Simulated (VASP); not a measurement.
SiC:

```xyz
4
Lattice="3.0760 0.0000 0.0000 -1.5380 2.6639 0.0000 0.0000 0.0000 5.0480" Properties=species:S:1:pos:R:3 pbc="T T T"
Si    0.0000    1.7759    0.0000
Si    1.5380    0.8880    2.5240
C     0.0000    1.7759    1.9435
C     1.5380    0.8880    4.4675
```

```yaml
Program: VASP 6.6.1
Task: relaxation of cell and atoms
Functional: r2SCAN
Potentials_or_basis: VASP PAW PBE potentials, release 64 (Si, C)
Cutoff: 660 eV
k_mesh: 14 × 14 × 8
Occupations: gaussian, width 0.01 eV
Spin: no spin polarisation
```

At the start: pressure -0.2 GPa; volume 10.34 Å³/atom.

Where does the relaxation end?

Over 7 steps the energy falls by 9.3 meV/atom and the volume is 10.32 Å³/atom (-0.2 %); space group P6_3mc (No. 186, to 0.1 Å) before and after.

Step by step:
```csv
step,energy change (eV),largest force (eV/Å),pressure (GPa),volume (Å³)
1,0.0000,0.7707,-0.22,41.36
2,-0.0060,0.6968,0.22,41.28
3,-0.0345,0.0563,-0.26,41.32
4,-0.0368,0.0158,0.30,41.22
5,-0.0370,0.0016,0.17,41.24
6,-0.0370,0.0007,-0.13,41.30
7,-0.0371,0.0003,0.00,41.27
```

Final structure:
```cif
data_structure
_symmetry_space_group_name_H-M 'P 1'
_symmetry_Int_Tables_number 1
_cell_length_a 3.0735
_cell_length_b 3.0735
_cell_length_c 5.0453
_cell_angle_alpha 90.000
_cell_angle_beta 90.000
_cell_angle_gamma 120.000
_cell_volume 41.27
loop_
_atom_site_label
_atom_site_type_symbol
_atom_site_fract_x
_atom_site_fract_y
_atom_site_fract_z
_atom_site_occupancy
Si1 Si 0.33333 0.66667 0.00460 1
Si2 Si 0.66667 0.33333 0.50460 1
C1 C 0.33333 0.66667 0.38040 1
C2 C 0.66667 0.33333 0.88040 1
```

Caveat: the PAW data sets were made with another functional, which shifts forces and pressure a little.

Run time: the r2SCAN cell relaxation behind this (4 atoms in its input) needed 45 min (wall time) on one MPI rank of Intel Xeon 8259CL. Launch command: `mpirun -np 1 vasp_std > vasp.out`. The host was shared, so the time is rough.
